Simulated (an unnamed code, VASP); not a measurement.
RbCl: VASP beside the unnamed code

The input INCAR:

```
SYSTEM = RbCl
PREC = Accurate
ENCUT = 500
EDIFF = 1E-6
ISMEAR = 0
SIGMA = 0.01
LREAL = .FALSE.
LASPH = .TRUE.
NELM = 120
ALGO = Normal
ISIF = 2
LWAVE = .FALSE.
LCHARG = .FALSE.
GGA = PS
NBANDS = 15
GGA_COMPAT = .FALSE.
```

File KPOINTS:

```
Automatic mesh
0
G
  6 6 6
  0 0 0
```

File POSCAR:

```
RbCl
1.0
    0.0000000000      3.2740000000      3.2740000000
    3.2740000000      0.0000000000      3.2740000000
    3.2740000000      3.2740000000      0.0000000000
Rb Cl
1 1
Direct
   -0.0015271839     -0.0015271839     -0.0015271839
    0.5000000000      0.5000000000      0.5000000000
```

Input for the unnamed code:

```yaml
crystal:
  lattice:
    - [0.0, 3.274, 3.274]
    - [3.274, 0.0, 3.274]
    - [3.274, 3.274, 0.0]
  atoms:
    - { symbol: Rb, position: [-0.001527183873, -0.001527183873, -0.001527183873] }
    - { symbol: Cl, position: [0.5, 0.5, 0.5] }
kpoints:
  mp_grid: { grid: [6, 6, 6] }
scf:
  occupations: { method: fixed }
  convergence: { dr2_threshold: 1.0e-10 }
hamiltonian:
  xc: pbesol
  pseudopotentials: { kind: all_electron, lapw: { basis_error: 0.0005 } }
output:
  forces: true
  stress: true
  eigenstates:
    kpoints:
      - [0.0, 0.0, 0.0]
      - [-0.5, 0.0, -0.5]
      - [0.0, -0.5, -0.5]
      - [-0.5, -0.5, 0.0]
      - [-0.5, 0.0, 0.0]
      - [0.0, -0.5, 0.0]
      - [0.0, 0.0, -0.5]
      - [-0.5, -0.5, -0.5]
  eigenvalues: true
```

Change from the starting cell: atom 1 moved by [-0.01, -0.01, -0.01] A.

Alike in both runs: task single point; functional PBEsol; k mesh 6 × 6 × 6; no spin polarisation.

|  | VASP | unnamed code |
| --- | --- | --- |
| version | VASP 6.6.1 | unnamed code |
| potentials or method | VASP PAW PBE potentials, release 64 (Rb_sv, Cl), cutoff 500 eV | all-electron LAPW, scalar-relativistic |
| occupations | gaussian, width 0.01 eV | fixed |

|  | VASP | unnamed code | unnamed code less VASP |
| --- | --- | --- | --- |
| gap on the k mesh at the Fermi level (eV) | 4.89 | 4.89 | +0.004 |
| pressure (GPa) | 0.0 | 0.0 | -0.01 |
| rms of the force components (eV/Å) | 0.012 | 0.012 | -0.0002 |

VASP's potentials were made for PBE, not for PBEsol. Atom by atom the forces differ by 0.000 eV/Å (rms over components). The unnamed code ran all-electron here, and VASP with PAW potentials.

Run times:

|  | VASP | unnamed code |
| --- | --- | --- |
| wall time | not given | 14 s |
| run on | 1 core | 1 thread |
| processor | Intel Xeon 6975P-C (Granite Rapids) | Arm Neoverse V1 |
| launch command | `mpirun -np 1 vasp_std > vasp.out` | `dft run input.yaml --threads 1 --pin off --max-ram 3072MiB --backend cpu --events-out ev --progress --plain --runs-dir out` |

Each time is that of a single run on a host shared with other jobs, which can slow it. A time includes anything else that the run computed. The unnamed code was a development build.
